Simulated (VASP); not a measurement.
# AlCo3 (Pm-3m) in VASP: further runs

Aim: see how the results for AlCo3 move with the level of theory and the settings. Levels: PBEsol, r2SCAN. Tasks: single point.

Program: VASP 6.6.1. These are calculated values, not measurements. Logs are shortened: lines on timing, memory, paths and dates and some standing lists are left out, and cuts for length are marked.

## Step 1: The cell of the first run

It takes space group Pm-3m (No. 221, cubic). Conventional cell: a = 3.527 Å, b = 3.527 Å, c = 3.527 Å, α = 90.00°, β = 90.00°, γ = 90.00°. Al (site symmetry m-3m) has 12 Co at 2.49 Å within 3.3 Å. Co (site symmetry 4/mmm) has 4 Al at 2.49 Å and 8 Co at 2.49 Å within 3.3 Å.

## Step 2: Single point, PBEsol, collinear spin, ferromagnetic start

Input file INCAR:

```
SYSTEM = AlCo3
PREC = Accurate ; ENCUT = 520
EDIFF = 1E-6 ; ISMEAR = 0
SIGMA = 0.1 ; LREAL = .False.
LASPH = .True. ; NELM = 150
ALGO = Normal ; ISIF = 2
LWAVE = .False. ; LCHARG = .False.
ISPIN = 2 ; MAGMOM = 0 3 3 3
LORBIT = 11 ; LMAXMIX = 4
GGA = PS ; NBANDS = 27
```

Input file KPOINTS:

```
Automatic mesh
0
Gamma
  12 12 12
  0 0 0
```

Input file POSCAR:

```
AlCo3
1.0
    3.5266319691      0.0000000000      0.0000000000
    0.0000000000      3.5266319691      0.0000000000
    0.0000000000      0.0000000000      3.5266319691
Al Co
1 3
Direct
    0.0000000000      0.0000000000      0.0000000000
    0.5000000000      0.5000000000      0.0000000000
    0.5000000000      0.0000000000      0.5000000000
    0.0000000000      0.5000000000      0.5000000000
```

Potentials or basis: VASP PAW PBE potentials, release 64 (Al, Co).

On the command line:

```bash
$ cat potpaw_PBE.64/Al/POTCAR potpaw_PBE.64/Co/POTCAR > POTCAR
$ mpirun -np 1 vasp_std > vasp.out
```

OUTCAR:

```text
SYSTEM = AlCo3
   PREC = Accurate
   ENCUT = 520
   EDIFF = 1E-6
   ISMEAR = 0
   LREAL = .False.
   LASPH = .True.
   NELM = 150
   ISIF = 2
   ISPIN = 2
   LORBIT = 11
   GGA = PS

 ion  position               nearest neighbor table
   1  0.000  0.000  0.000-   2 2.49   3 2.49   4 2.49   3 2.49   4 2.49   2 2.49   4 2.49   4 2.49
                             2 2.49   3 2.49   3 2.49   2 2.49
   2  0.500  0.500  0.000-   1 2.49   3 2.49   4 2.49   3 2.49   4 2.49   1 2.49   3 2.49   3 2.49
                             1 2.49   4 2.49   4 2.49   1 2.49
   3  0.500  0.000  0.500-   1 2.49   2 2.49   4 2.49   1 2.49   2 2.49   2 2.49   4 2.49   2 2.49
                             1 2.49   4 2.49   1 2.49   4 2.49
   4  0.000  0.500  0.500-   1 2.49   2 2.49   3 2.49   1 2.49   2 2.49   1 2.49   3 2.49   1 2.49
                             2 2.49   3 2.49   2 2.49   3 2.49

  LATTYP: Found a simple cubic cell.
 ALAT       =     3.5266319691

  Lattice vectors:

 A1 = (   3.5266319691,   0.0000000000,   0.0000000000)
 A2 = (   0.0000000000,   3.5266319691,   0.0000000000)
 A3 = (   0.0000000000,   0.0000000000,   3.5266319691)

Analysis of symmetry for initial positions (statically):
=====================================================================
 Subroutine PRICEL returns:
 Original cell was already a primitive cell.

 Routine SETGRP: Setting up the symmetry group for a
 simple cubic supercell.

 Subroutine GETGRP returns: Found 48 space group operations
 (whereof 48 operations were pure point group operations)
 out of a pool of 48 trial point group operations.

The static configuration has the point symmetry O_h .

Analysis of symmetry for dynamics (positions and initial velocities):
=====================================================================
 Subroutine PRICEL returns:
 Original cell was already a primitive cell.

 Routine SETGRP: Setting up the symmetry group for a
 simple cubic supercell.

 Subroutine GETGRP returns: Found 48 space group operations
 (whereof 48 operations were pure point group operations)
 out of a pool of 48 trial point group operations.

The dynamic configuration has the point symmetry O_h .

Analysis of structural, dynamic, and magnetic symmetry:
=====================================================================
 Subroutine PRICEL returns:
 Original cell was already a primitive cell.

 Routine SETGRP: Setting up the symmetry group for a
 simple cubic supercell.

 Subroutine GETGRP returns: Found 48 space group operations
 (whereof 48 operations were pure point group operations)
 out of a pool of 48 trial point group operations.

The overall configuration has the point symmetry O_h .

 Subroutine INISYM returns: Found 48 space group operations
[... 132 lines left out ...]
 spin polarized calculation
 Gauss-broadening in eV      SIGMA  =   0.10
  energy-cutoff  :      520.00
  volume of cell :       43.86
 maximum number of plane-waves:      1208
 NGX is ok and might be reduce to    28
   NGX = 13   NGY = 13   NGZ = 13

 number of electron      29.9999985 magnetization       3.7727161

 Free energy of the ion-electron system (eV)
  ---------------------------------------------------
  ext. energy  EPLUGINS =         0.00000000
  ---------------------------------------------------
  free energy    TOTEN  =       -28.03799834 eV

  energy without entropy =      -28.00507660  energy(sigma->0) =      -28.02153747

 E-fermi :  10.4441     XC(G=0): -13.0832

 val. band max:       10.4438318244   @ k =   0.5000   0.0833   0.0000
 cond. band min:      10.4450293662   @ k =   0.4167   0.3333   0.0000
 fundamental gap:      0.0011975419
 Fermi energy:        10.4440610791

 spin component 1

 k-point     1 :       0.0000    0.0000    0.0000
  band No.  band energies     occupation
      1       0.2349      1.00000
      2       5.2595      1.00000
      3       6.2507      1.00000
      4       6.2507      1.00000
      5       6.6182      1.00000
      6       6.6182      1.00000
[... 709 lines left out ...]
     26      23.7508      0.00000
     27      24.0460      0.00000

 [... further k-points ...]

 spin component 2

 k-point     1 :       0.0000    0.0000    0.0000
  band No.  band energies     occupation
      1       0.2861      1.00000
      2       6.2101      1.00000
      3       7.0990      1.00000
      4       7.0990      1.00000
      5       7.6003      1.00000
      6       7.6003      1.00000
[... 709 lines left out ...]
     26      24.1081      0.00000
     27      24.1496      0.00000

 [... further k-points ...]

------------------------ aborting loop because EDIFF is reached ----------------------------------------

  FORCE on cell =-STRESS in cart. coord.  units (eV):
  Direction    XX          YY          ZZ          XY          YZ          ZX
  --------------------------------------------------------------------------------------
  -------------------------------------------------------------------------------------
  Total        0.0146486      0.0146486      0.0146486     -0.0000000      0.0000000     -0.0000000
  in kB        0.5350877      0.5350877      0.5350877     -0.0000000      0.0000000     -0.0000000
  external PRESSURE =       0.5350877 kB  Pullay stress =       0.0000000 kB

 VOLUME and BASIS-vectors are now :
 -----------------------------------------------------------------------------
  energy-cutoff  :      520.00
  volume of cell :       43.86
      direct lattice vectors                 reciprocal lattice vectors
     3.526631969  0.000000000  0.000000000     0.283556665  0.000000000  0.000000000
     0.000000000  3.526631969  0.000000000     0.000000000  0.283556665  0.000000000
     0.000000000  0.000000000  3.526631969     0.000000000  0.000000000  0.283556665

 POSITION                                       TOTAL-FORCE (eV/Angst)
 -----------------------------------------------------------------------------------
      0.00000      0.00000      0.00000         0.000000      0.000000      0.000000
      1.76332      1.76332      0.00000         0.000000      0.000000      0.000000
      1.76332      0.00000      1.76332         0.000000      0.000000      0.000000
      0.00000      1.76332      1.76332         0.000000      0.000000      0.000000
 -----------------------------------------------------------------------------------
    total drift:                                0.000000      0.000000      0.000000

  FREE ENERGIE OF THE ION-ELECTRON SYSTEM (eV)
  ---------------------------------------------------
  free  energy   TOTEN  =       -28.0379983416 eV

  energy  without entropy=      -28.0050766037  energy(sigma->0) =      -28.02153747

 total charge

# of ion       s       p       d       tot
------------------------------------------
    1        0.413   0.431   0.000   0.844
    2        0.489   0.544   7.343   8.377
    3        0.489   0.544   7.343   8.377
    4        0.489   0.544   7.343   8.377
--------------------------------------------------
tot          1.881   2.064  22.030  25.975

 magnetization (x)

# of ion       s       p       d       tot
------------------------------------------
    1       -0.002  -0.036   0.000  -0.038
    2       -0.002  -0.002   1.289   1.286
    3       -0.002  -0.002   1.289   1.286
    4       -0.002  -0.002   1.289   1.286
--------------------------------------------------
tot         -0.007  -0.040   3.866   3.819
```

It took 4.6 min on 1 thread of Intel Xeon 8259CL, shared host; peak memory 0.27 GiB.

What came out:

```yaml
Free_energy: -28.0380 eV
Pressure: 0.1 GPa
Net_moment: 3.77 μB per cell
Site_moments: Al -0.04; Co +1.29 μB
Valence_electrons_inside_the_program's_atomic_spheres: Al 0.84; Co 8.38
```

Caveat: the PAW data sets were made with another functional, which shifts forces and pressure a little.

## Step 3: Single point, PBEsol

This run uses another cell than the first one, of 10.65 Å³/atom.

Input file INCAR:

```
SYSTEM = AlCo3
  PREC = Accurate
  ENCUT = 520
  EDIFF = 1E-6
  ISMEAR = 0
  SIGMA = 0.1
  LREAL = .False.
  LASPH = .True.
  NELM = 100
  ALGO = Normal
  ISIF = 2
  LWAVE = .False.
  LCHARG = .True.
  GGA = PS
  LELF = .True.
  LVHAR = .True.
  NBANDS = 23
```

Input file KPOINTS:

```
regular mesh
0
Gamma
  12 12 12
  0 0 0
```

Input file POSCAR:

```
AlCo3
1.0
    3.4921837368      0.0000000000      0.0000000000
    0.0000000000      3.4921837368      0.0000000000
    0.0000000000      0.0000000000      3.4921837368
Al Co
1 3
Direct
    0.0000000000      0.0000000000      0.0000000000
    0.5000000000      0.5000000000      0.0000000000
    0.5000000000      0.0000000000      0.5000000000
    0.0000000000      0.5000000000      0.5000000000
```

Potentials or basis: VASP PAW PBE potentials, release 64 (Al, Co).

On the command line:

```bash
$ cat potpaw_PBE.64/Al/POTCAR potpaw_PBE.64/Co/POTCAR > POTCAR
$ mpirun -np 1 vasp_std > vasp.out
```

Wall time 33 s (1 thread of Intel Xeon 6975P-C (Granite Rapids), shared host); peak memory 0.2 GiB.

The run converged. Its results:

| Item | Value |
| --- | --- |
| Free energy | -27.9412 eV |
| Pressure | -0.3 GPa |
| Band gap on the k mesh | zero (bands 15 and 16 overlap by 1.14 eV) |

Levels at points of the mesh, in eV from the Fermi level:
```tsv
k point	band 12	band 13	band 14	band 15	band 16	band 17	band 18	band 19
(0.00, 0.00, 0.00)	0.07	0.57	0.82	0.82	0.82	1.10	1.10	1.10
(0.50, 0.00, 0.00)	-0.74	-0.65	-0.65	-0.46	0.16	0.82	6.25	6.25
(0.50, 0.50, 0.00)	-0.86	-0.86	-0.77	-0.34	-0.32	-0.01	1.78	1.78
(0.50, 0.50, 0.50)	-0.88	-0.88	-0.46	-0.46	-0.06	0.59	0.59	0.59
```

Caveat: the PAW data sets were made with another functional, which shifts forces and pressure a little; the run has no spin polarisation.

## Step 4: Single point, PBEsol

This run uses another cell than the first one, of 11.42 Å³/atom.

Input file INCAR:

```
PREC = Accurate
ENCUT = 520
EDIFF = 1E-6
ISMEAR = 0
SIGMA = 0.1
LREAL = False
LASPH = True
NELM = 100
ALGO = Normal
ISIF = 2
LWAVE = False
LCHARG = False
GGA = PS
NBANDS = 23
```

Input file KPOINTS:

```
regular mesh
0
Gamma
  12 12 12
```

Input file POSCAR:

```
AlCo3
1.0
    3.5749480000      0.0000000000      0.0000000000
    0.0000000000      3.5749480000      0.0000000000
    0.0000000000      0.0000000000      3.5749480000
Al Co
1 3
Direct
    0.0000000000      0.0000000000      0.0000000000
    0.5000000000      0.5000000000      0.0000000000
    0.5000000000      0.0000000000      0.5000000000
    0.0000000000      0.5000000000      0.5000000000
```

On the command line:

```bash
$ cat potpaw_PBE.64/Al/POTCAR potpaw_PBE.64/Co/POTCAR > POTCAR
$ mpirun -np 1 vasp_std > vasp.out
```

Wall time 33 s (1 thread of Intel Xeon 6975P-C (Granite Rapids), shared host); peak memory 0.2 GiB.

It converged, with:

```yaml
Free_energy: -27.7948 eV
Pressure: -13.9 GPa
Band_gap_on_the_k_mesh: zero (bands 15 and 16 overlap by 1.02 eV)
```

Levels at points of the mesh, in eV from the Fermi level:
```
           k point  band 13  band 14  band 15  band 16  band 17  band 18
(0.00, 0.00, 0.00)     0.51     0.73     0.73     0.73     1.05     1.05
(0.50, 0.00, 0.00)    -0.59    -0.59    -0.41     0.14     0.73     5.92
(0.50, 0.50, 0.00)    -0.77    -0.70    -0.30    -0.29     0.00     1.61
(0.50, 0.50, 0.50)    -0.79    -0.42    -0.42     0.01     0.53     0.53
```

Caveat: the cell stands under tension; the PAW data sets were made with another functional, which shifts forces and pressure a little; the run has no spin polarisation.

## Step 5: Single point, r2SCAN

This run uses another cell than the first one, of 11.42 Å³/atom.

POSCAR is that of step 4.

Input file INCAR.step1:

```
SYSTEM = AlCo3
PREC     = Accurate       ! precision mode
ENCUT    = 520            ! plane-wave cutoff, eV
ISMEAR   = 0              ! smearing method
SIGMA    = 0.1            ! smearing width, eV
LREAL    = .FALSE.        ! projectors in reciprocal space
LASPH    = .TRUE.         ! aspherical terms in the spheres
NELM     = 60             ! most SCF steps
NBANDS   = 23             ! bands
GGA      = PE             ! functional
ALGO     = Normal         ! electronic algorithm
EDIFF    = 1E-4           ! SCF threshold, eV
LWAVE    = .TRUE.         ! write WAVECAR
LCHARG   = .FALSE.        ! write CHGCAR
```

Input file INCAR.step2:

```
SYSTEM = AlCo3
PREC     = Accurate       ! precision mode
ENCUT    = 520            ! plane-wave cutoff, eV
EDIFF    = 1E-6           ! SCF threshold, eV
ISMEAR   = 0              ! smearing method
SIGMA    = 0.1            ! smearing width, eV
LREAL    = .FALSE.        ! projectors in reciprocal space
LASPH    = .TRUE.         ! aspherical terms in the spheres
NELM     = 60             ! most SCF steps
ALGO     = Normal         ! electronic algorithm
ISIF     = 2              ! what is computed and relaxed
LWAVE    = .FALSE.        ! write WAVECAR
LCHARG   = .FALSE.        ! write CHGCAR
METAGGA  = R2SCAN         ! meta-GGA
LMIXTAU  = .TRUE.       
NBANDS   = 23             ! bands
ISTART   = 1
```

Input file KPOINTS:

```
Automatic mesh
0
G
  12 12 12
  0 0 0
```

Potentials or basis: VASP PAW PBE potentials, release 64 (Al, Co).

On the command line:

```bash
$ cat potpaw_PBE.64/Al/POTCAR potpaw_PBE.64/Co/POTCAR > POTCAR
$ cp INCAR.step1 INCAR
$ mpirun -np 1 vasp_std > vasp.out
$ cp INCAR.step2 INCAR
$ mpirun -np 1 vasp_std > vasp.out
```

OUTCAR:

```text
SYSTEM = AlCo3
   PREC = Accurate
   ENCUT = 520
   EDIFF = 1E-6
   ISMEAR = 0
   LREAL = .FALSE.
   LASPH = .TRUE.
   NELM = 60
   ISIF = 2
   METAGGA = R2SCAN
   ISTART = 1

 ion  position               nearest neighbor table
   1  0.000  0.000  0.000-   2 2.53   3 2.53   4 2.53   3 2.53   4 2.53   2 2.53   4 2.53   4 2.53
                             2 2.53   3 2.53   3 2.53   2 2.53
   2  0.500  0.500  0.000-   1 2.53   3 2.53   4 2.53   3 2.53   4 2.53   1 2.53   3 2.53   3 2.53
                             1 2.53   4 2.53   4 2.53   1 2.53
   3  0.500  0.000  0.500-   1 2.53   2 2.53   4 2.53   1 2.53   2 2.53   2 2.53   4 2.53   2 2.53
                             1 2.53   4 2.53   1 2.53   4 2.53
   4  0.000  0.500  0.500-   1 2.53   2 2.53   3 2.53   1 2.53   2 2.53   1 2.53   3 2.53   1 2.53
                             2 2.53   3 2.53   2 2.53   3 2.53

  LATTYP: Found a simple cubic cell.
 ALAT       =     3.5749480000

  Lattice vectors:

 A1 = (   3.5749480000,   0.0000000000,   0.0000000000)
 A2 = (   0.0000000000,   3.5749480000,   0.0000000000)
 A3 = (   0.0000000000,   0.0000000000,   3.5749480000)

Analysis of symmetry for initial positions (statically):
[... 178 lines left out ...]
 E-fermi :   9.5931     XC(G=0): -13.8034

 val. band max:        9.5869637024   @ k =   0.0833   0.0000   0.0000
 cond. band min:       9.5967829739   @ k =   0.4167   0.1667   0.1667
 fundamental gap:      0.0098192715
 Fermi energy:         9.5931169891

 k-point     1 :       0.0000    0.0000    0.0000
  band No.  band energies     occupation
      1      -0.5674      2.00000
      2       5.2389      2.00000
      3       6.1607      2.00000
      4       6.1607      2.00000
      5       6.6440      2.00000
      6       6.6440      2.00000
[... 613 lines left out ...]
     22      18.4263      0.00000
     23      20.2948      0.00000

 [... further k-points ...]

------------------------ aborting loop because EDIFF is reached ----------------------------------------

  FORCE on cell =-STRESS in cart. coord.  units (eV):
  Direction    XX          YY          ZZ          XY          YZ          ZX
  --------------------------------------------------------------------------------------
  -------------------------------------------------------------------------------------
  Total       -3.7555993     -3.7555993     -3.7555993      0.0000000      0.0000000     -0.0000000
  in kB     -131.6984435   -131.6984435   -131.6984435      0.0000000      0.0000000     -0.0000000
  external PRESSURE =    -131.6984435 kB  Pullay stress =       0.0000000 kB

 VOLUME and BASIS-vectors are now :
 -----------------------------------------------------------------------------
  energy-cutoff  :      520.00
  volume of cell :       45.69
      direct lattice vectors                 reciprocal lattice vectors
     3.574948000  0.000000000  0.000000000     0.279724348  0.000000000  0.000000000
     0.000000000  3.574948000  0.000000000     0.000000000  0.279724348  0.000000000
     0.000000000  0.000000000  3.574948000     0.000000000  0.000000000  0.279724348

 POSITION                                       TOTAL-FORCE (eV/Angst)
 -----------------------------------------------------------------------------------
      0.00000      0.00000      0.00000         0.000000      0.000000      0.000000
      1.78747      1.78747      0.00000         0.000000      0.000000      0.000000
      1.78747      0.00000      1.78747         0.000000      0.000000      0.000000
      0.00000      1.78747      1.78747         0.000000      0.000000      0.000000
 -----------------------------------------------------------------------------------
    total drift:                                0.000000      0.000000      0.000000

  FREE ENERGIE OF THE ION-ELECTRON SYSTEM (eV)
  ---------------------------------------------------
  free  energy   TOTEN  =       -46.0645075883 eV

  energy  without entropy=      -46.0301593020  energy(sigma->0) =      -46.04733345
```

OSZICAR.step1:

```text
N       E                     dE             d eps       ncg     rms          rms(c)
DAV:   1     0.174108802625E+03    0.17411E+03   -0.12894E+04  3880   0.158E+03
DAV:   2    -0.222099413155E+02   -0.19632E+03   -0.18472E+03  3878   0.304E+02
DAV:   3    -0.300199751268E+02   -0.78100E+01   -0.73384E+01  4487   0.842E+01
DAV:   4    -0.301530821185E+02   -0.13311E+00   -0.13301E+00  4812   0.947E+00
DAV:   5    -0.301580347990E+02   -0.49527E-02   -0.49525E-02  5201   0.168E+00    0.196E+01
DAV:   6    -0.302751370336E+02   -0.11710E+00   -0.61208E+01  4477   0.117E+02    0.179E+01
DAV:   7    -0.254380101906E+02    0.48371E+01   -0.17769E+01  4446   0.637E+01    0.222E+00
DAV:   8    -0.253951487619E+02    0.42861E-01   -0.30798E-01  4285   0.445E+00    0.126E+00
DAV:   9    -0.253693432400E+02    0.25806E-01   -0.41170E-02  5401   0.250E+00    0.246E-01
DAV:  10    -0.253683724827E+02    0.97076E-03   -0.19997E-03  4502   0.521E-01    0.134E-01
DAV:  11    -0.253682596387E+02    0.11284E-03   -0.22819E-04  3128   0.205E-01    0.396E-02
DAV:  12    -0.253682575700E+02    0.20687E-05   -0.47934E-05  2198   0.804E-02
   1 F= -.25368258E+02 E0= -.25348327E+02  d E =-.398613E-01
```

Wall time 2.1 min (1 thread of Intel Xeon 6975P-C (Granite Rapids), shared host); peak memory 0.21 GiB.

Results:

- Free energy: -46.0645 eV
- Pressure: -13.2 GPa
- Band gap on the k mesh: zero (bands 15 and 16 overlap by 1.09 eV)

Levels at points of the mesh, in eV from the Fermi level:
```csv
k point,band 11,band 12,band 13,band 14,band 15,band 16,band 17,band 18,band 19,band 20
"(0.00, 0.00, 0.00)",-0.01,-0.01,0.58,0.90,0.90,0.90,1.10,1.10,1.10,7.52
"(0.50, 0.00, 0.00)",-1.17,-0.74,-0.54,-0.54,-0.39,0.10,0.90,6.20,6.20,6.27
"(0.50, 0.50, 0.00)",-0.82,-0.82,-0.77,-0.75,-0.37,-0.16,-0.05,1.73,1.73,8.91
"(0.50, 0.50, 0.50)",-0.88,-0.88,-0.88,-0.50,-0.50,0.03,0.66,0.66,0.66,4.26
```

Caveat: the cell stands under tension; the PAW data sets were made with another functional, which shifts forces and pressure a little; the run has no spin polarisation. Spin polarisation is off, so any magnetic state and its effect on volume and gap are missing.

## Step 6: Overview

| level | spin | cell | gap on the mesh (eV) | pressure (GPa) |
| --- | --- | --- | --- | --- |
| PBEsol | collinear, ferromagnetic start | a = 3.527 Å, 4 atoms | none | 0.1 |
| PBEsol | off | a = 3.492 Å, 4 atoms | none | -0.3 |
| PBEsol | off | a = 3.575 Å, 4 atoms | none | -13.9 |
| r2SCAN | off | a = 3.575 Å, 4 atoms | none | -13.2 |

Alike in all rows: task single point; potentials or basis VASP PAW PBE potentials, release 64 (Al, Co); k mesh 12 × 12 × 12; cutoff (eV) 520; smearing gaussian 0.1 eV.

Caveats: the PAW data sets were made with another functional, which shifts forces and pressure a little; the cell stands under tension (at least some runs).

Absolute energies hang on the potentials; compare differences alone.
